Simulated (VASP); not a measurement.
Here is a VASP 6.6.1 calculation.

File INCAR:

```
SYSTEM = Zr2B3
PREC = Accurate
ENCUT = 500
EDIFF = 1E-6
ISMEAR = 0
SIGMA = 0.2
LREAL = .False.
LASPH = .True.
NELM = 120
ALGO = Normal
ISIF = 2
LWAVE = .False.
LCHARG = .True.
GGA = PE
LELF = .True.
LVHAR = .True.
NBANDS = 44
GGA_COMPAT = .False.
```

The input KPOINTS:

```
regular mesh
0
Gamma
  6 4 4
  0 0 0
```

Contents of POSCAR:

```
Zr2B3
1.0
   -3.9723708874      0.0000000000      0.0000000000
    0.0000000000      0.0000000000     -4.9695990166
    0.0000000000     -6.8803482035      0.0000000000
Zr B
4 6
Direct
    0.5000000000      0.7514355780      0.8333333333
    1.0000000000      0.7514355780      0.3333333333
    1.0000000000      0.2485644220      0.6666666667
    0.5000000000      0.2485644220      0.1666666667
    0.5000000000      0.2600667636      0.8333333333
    1.0000000000      0.2600667636      0.3333333333
    1.0000000000      0.7399332364      0.6666666667
    0.5000000000      0.7399332364      0.1666666667
    0.0000000000      1.0000000000      1.0000000000
    0.5000000000      1.0000000000      0.5000000000
```

Potentials or basis: VASP PAW PBE potentials, release 64 (Zr_sv, B).

The run is started by

```sh
$ cat potpaw_PBE.64/Zr_sv/POTCAR potpaw_PBE.64/B/POTCAR > POTCAR
$ mpirun -np 1 vasp_std > vasp.out
```

Task: Estimate the largest force.

Result: 0.041 eV/Å.

Task: Predict the band gap on the k mesh.

Result: Zero (bands 33 and 34 overlap by 1.51 eV).

Task: What does it give for the pressure?

Result: 0.1 GPa.

Stress tensor (GPa, compression positive):
```
-0.06  0.00  0.00
 0.00  0.16 -0.02
 0.00 -0.02  0.34
```

Timing: the PBE single point behind this (10 atoms in its input) needed 3.2 min of wall time on one MPI rank of Intel Xeon 8481C. The host was shared with other jobs, which can slow a run.
